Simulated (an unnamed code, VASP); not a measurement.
## Two plane-wave programs on TaN

File INCAR:

```
SYSTEM = TaN
  ALGO = Normal
  EDIFF = 1E-6
  ENCUT = 520
  GGA = PE
  ISIF = 2
  ISMEAR = 0
  LASPH = .True.
  LCHARG = .True.
  LELF = .True.
  LREAL = .False.
  LVHAR = .True.
  LWAVE = .False.
  NBANDS = 15
  NELM = 100
  PREC = Accurate
  SIGMA = 0.15
```

The input KPOINTS:

```
k-points
0
Gamma
  18 18 18
  0 0 0
```

The input POSCAR:

```
TaN
1.0
    0.0000000000      2.1308283279      2.3626801149
    2.1308283279      0.0000000000      2.3626801149
    2.1308283279      2.1308283279      0.0000000000
Ta N
1 1
Direct
    0.5000000000      0.5000000000      0.5000000000
    0.0000000000      0.0000000000      0.0000000000
```

Input for the unnamed code:

```yaml
crystal:
  lattice:
    - [0.0, 2.1308283279, 2.3626801149]
    - [2.1308283279, 0.0, 2.3626801149]
    - [2.1308283279, 2.1308283279, 0.0]
  atoms:
    - { symbol: Ta, position: [0.5, 0.5, 0.5] }
    - { symbol: "N", position: [0.0, 0.0, 0.0] }
basis:
  ecutwfc: 520.0
kpoints:
  mp_grid: { grid: [18, 18, 18] }
hamiltonian:
  xc: pbe
  pseudopotentials: { kind: paw, paw: { folder: soft_1 } }
scf:
  occupations: { method: gaussian, width: 0.15 }
output:
  forces: true
  stress: true
  eigenvalues: true
```

Change from the starting cell: mode 4 frozen in at +0.000 Å, strain +e along z and -e/2 along x and y +0.0700.

Alike in both runs: task single point; functional PBE; k mesh 18 × 18 × 18; occupations gaussian, width 0.15 eV; no spin polarisation.

|  | VASP | unnamed code |
| --- | --- | --- |
| version | VASP 6.6.1 | unnamed code |
| potentials or method | VASP PAW PBE potentials, release 64 (Ta_pv, N) | scalar-relativistic, plane waves, PAW |
| plane-wave cutoff (eV) | 520 | 520 |
| valence electrons in the cell | 16 | 18 |

```tsv
	VASP	unnamed code	unnamed code less VASP
gap on the k mesh at the Fermi level (eV)	none	none	-
pressure (GPa)	10.8	9.7	-1.06
traceless stress, the component that is largest in VASP (GPa)	-25.71	-25.31	+0.397
```

A gap of «none» marks a metal or a gap that the smearing closes. With one functional, cell and mesh, what is left measures potentials, basis and numerics. VASP's potentials hold 16 valence electrons a cell and the unnamed code's 18, so a difference there can come from the potentials and not from the codes.

Neither program's run includes spin-orbit coupling.

Cost of the runs:

|  | unnamed code | VASP |
| --- | --- | --- |
| wall time | 9.3 s | not given |
| run on | 1 thread | 1 core |
| processor | Intel Xeon Platinum 8259CL (Skylake/Cascade Lake) | Intel Xeon 8259CL |
| launch command | `dft run input.yaml --threads 1 --pin off --max-ram 2048MiB --backend cpu --events-out ev --progress --plain --runs-dir out` | `mpirun -np 1 vasp_std > vasp.out` |

Each time is that of a single run on a shared host, so it is rough. A run may also have computed things that aren't shown. The unnamed code was a development build. These times show the scale of the cost.
